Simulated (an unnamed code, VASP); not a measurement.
# W: VASP beside the unnamed code

```
W
1.0
    -1.55240    1.55240    1.55240
     1.55240   -1.55240    1.55240
     1.55240    1.55240   -1.55240
W
1
Direct
  0.00000 0.00000 0.00000
```

Change from the starting cell: equal engineering shear yz, xz and xy +0.0000, equal normal strain along x, y and z -0.0100.

Alike in both runs: task single point; functional LDA; k mesh 20 × 20 × 20; occupations gaussian, width 0.15 eV; no spin polarisation.

```csv
,VASP,unnamed code
version,VASP 6.6.1,unnamed code
potentials or method,"VASP PAW LDA potentials, release 64 (W_sv), cutoff 520 eV","scalar-relativistic, plane waves, PAW"
valence electrons in the cell,14,14
```

VASP gave:

```
gap on the k mesh at the Fermi level (eV) : none
pressure (GPa)                            : 12.7
```

Problem. Which values does the unnamed code return?

Solution. gap on the k mesh at the Fermi level (eV): none; pressure (GPa): 10.6.

LDA's correlation is that of Perdew and Zunger in VASP and of Perdew and Wang (1992) in the unnamed code. A gap of «none» marks a metal or a gap that the smearing closes.

Spin-orbit coupling is off throughout.

Run times:

|  | VASP | unnamed code |
| --- | --- | --- |
| wall time | not given | 2.9 s |
| run on | 1 core | 1 thread |
| processor | Intel Xeon Platinum 8375C (Ice Lake) | Arm Neoverse V1 |
| launch command | `mpirun -np 1 vasp_std > vasp.out` | `dft run input.yaml --threads 1 --pin off --max-ram 2048MiB --backend cpu --events-out ev --progress --plain --runs-dir out` |

Each time is that of a single run on a shared host, so it is rough. A time includes anything else that the run computed. The unnamed code was a development build.
